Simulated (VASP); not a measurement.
Write the native input for VASP 6.6.1 that does the following.

```
Task                   : relaxation of cell and atoms
Functional             : PBEsol
Potentials or basis    : VASP PAW PBE potentials, release 64 (Ga_d)
Cutoff                 : 500 eV
k mesh                 : 8 × 8 × 8
Occupations            : fermi-dirac, width 0.05 eV
Spin                   : no spin polarisation
Dipole correction      : no
Further INCAR settings : ALGO = Normal; EDIFF = 1e-07; IBRION = 2; EDIFFG = -0.03; NSW = 60; ISIF = 3
```

The structure of Ga lies in POSCAR:

```
Ga
1.0
    2.6573836691      0.0000000000      0.0000000000
    0.0000000000      2.6573836691      0.0000000000
    0.0000000000      0.0000000000      2.6573836691
Ga
1
Direct
    0.0000000000      0.0000000000      0.0000000000
```

This isn't the form of Ga at room conditions, which is orthorhombic.

The input as run:

INCAR

```
  ALGO = Normal
  EDIFF = 1E-7
  EDIFFG = -0.03
  ENCUT = 500
  GGA = PS
  GGA_COMPAT = False
  IBRION = 2
  ISIF = 3
  ISMEAR = -1
  LASPH = True
  LCHARG = False
  LREAL = False
  LWAVE = False
  NELM = 120
  NELMIN = 4
  NSW = 60
  PREC = Accurate
  SIGMA = 0.05
```

KPOINTS

```
k-points
0
Gamma
  8 8 8
```

Potentials or basis: VASP PAW PBE potentials, release 64 (Ga_d).

Run with:

```bash
$ cat potpaw_PBE.64/Ga_d/POTCAR > POTCAR
$ mpirun -np 1 vasp_std > vasp.out
```

Results of the run:

* Relaxed volume: 18.89 Å³/atom
* Relaxed cell: a = 2.663 Å, b = 2.663 Å, c = 2.663 Å, α = 90.00°, β = 90.00°, γ = 90.00°
* Space group after relaxing (to 0.1 Å): Pm-3m (No. 221)
* Energy gained by relaxing: 0.2 meV/atom
* Ionic steps: 2
* Pressure after relaxing: 0.1 GPa
* Band gap on the k mesh: zero (an odd number of electrons rules out a gap without spin polarisation)

Caveat: the PAW data sets were made with another functional, which shifts forces and pressure a little.

Run time: 8.9 s on 1 thread of Intel Xeon 8481C, with other jobs on the host, peak memory 0.12 GiB.
